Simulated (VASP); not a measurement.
Set up this calculation in VASP 6.6.1, as the native input.

- Task: single point
- Functional: r2SCAN
- Potentials or basis: VASP PAW PBE potentials, release 64 (Co, O)
- Cutoff: 580 eV
- k mesh: 3 × 3 × 1
- Occupations: fermi-dirac, width 0.1 eV
- Spin: collinear spin, antiferromagnetic start
- Starting moments: [3.0, -3.0, 3.0, -3.0, 0.0, 0.0, 0.0, 0.0] μB
- Dipole correction: no
- Further INCAR settings: ALGO = Normal; EDIFF = 1e-06; NBANDS = 44

CoO, a slab with vacuum:

```
Co O
1.0
     4.25999    0.00000    0.00000
     0.00000    4.25999    0.00000
     0.00000    0.00000   14.12996
Co O
4 4
Cartesian
  0.0000 0.0000 6.0000
  2.1300 2.1300 6.0000
  2.1300 0.0000 8.1300
  0.0000 2.1300 8.1300
  2.1300 0.0000 6.0000
  0.0000 2.1300 6.0000
  0.0000 0.0000 8.1300
  2.1300 2.1300 8.1300
```

These files were run (other wordings do the same):

POSCAR

```
CoO
1.0
    4.2599872200      0.0000000000      0.0000000000
    0.0000000000      4.2599872200      0.0000000000
    0.0000000000      0.0000000000     14.1299576100
Co O
4 4
Direct
    0.0000000000      0.0000000000      0.4246280000
    0.5000000000      0.5000000000      0.4246280000
    0.5000000000      0.0000000000      0.5753720000
    0.0000000000      0.5000000000      0.5753720000
    0.5000000000      0.0000000000      0.4246280000
    0.0000000000      0.5000000000      0.4246280000
    0.0000000000      0.0000000000      0.5753720000
    0.5000000000      0.5000000000      0.5753720000
```

INCAR.step1

```
SYSTEM = CoO
  PREC = Accurate
  ENCUT = 580
  ISMEAR = -1
  SIGMA = 0.1
  LREAL = .False.
  LASPH = .True.
  NELM = 200
  ISPIN = 2
  MAGMOM = 3 -3 3 -3 0 0 0 0
  LMAXMIX = 4
  NBANDS = 44
  GGA = PE
  ALGO = Normal
  EDIFF = 1E-5
  LWAVE = .True.
  LCHARG = .False.
  GGA_COMPAT = .False.
  NELMDL = -8
```

INCAR.step2

```
SYSTEM = CoO
  PREC = Accurate
  ENCUT = 580
  EDIFF = 1E-6
  ISMEAR = -1
  SIGMA = 0.1
  LREAL = .False.
  LASPH = .True.
  NELM = 200
  ALGO = Normal
  ISIF = 2
  LWAVE = .False.
  LCHARG = .False.
  ISPIN = 2
  MAGMOM = 3 -3 3 -3 0 0 0 0
  LORBIT = 11
  LMAXMIX = 4
  METAGGA = R2SCAN
  LMIXTAU = .True.
  NBANDS = 44
  ISTART = 1
  GGA_COMPAT = .False.
```

KPOINTS

```
Automatic mesh
0
Gamma
  3 3 1
  0 0 0
```

Potentials or basis: VASP PAW PBE potentials, release 64 (Co, O).

Launch:

```bash
$ cat potpaw_PBE.64/Co/POTCAR potpaw_PBE.64/O/POTCAR > POTCAR
$ cp INCAR.step1 INCAR
$ mpirun -np 1 vasp_std > vasp.out
$ cp INCAR.step2 INCAR
$ mpirun -np 1 vasp_std > vasp.out
```

Results of the run:

| Quantity | Value |
| --- | --- |
| Largest force | 0.024 eV/Å |
| Band gap on the k mesh | 0.66 eV |
| Net moment | 0.00 μB per cell |
| Site moments | Co +2.67, -2.67 (each value once); O +0.06, -0.06 (each value once) μB |
| Valence electrons inside the program's atomic spheres | Co 7.67; O 4.99 |

Caveat: the k points lie up to 0.49 Å⁻¹ apart; there is no dipole correction, which matters where the two faces differ; the PAW data sets were made with another functional, which shifts forces and pressure a little.

Run time: 17 min on 1 thread of Oxide Virtual Turin-like Processor (shared host), peak memory 0.54 GiB.
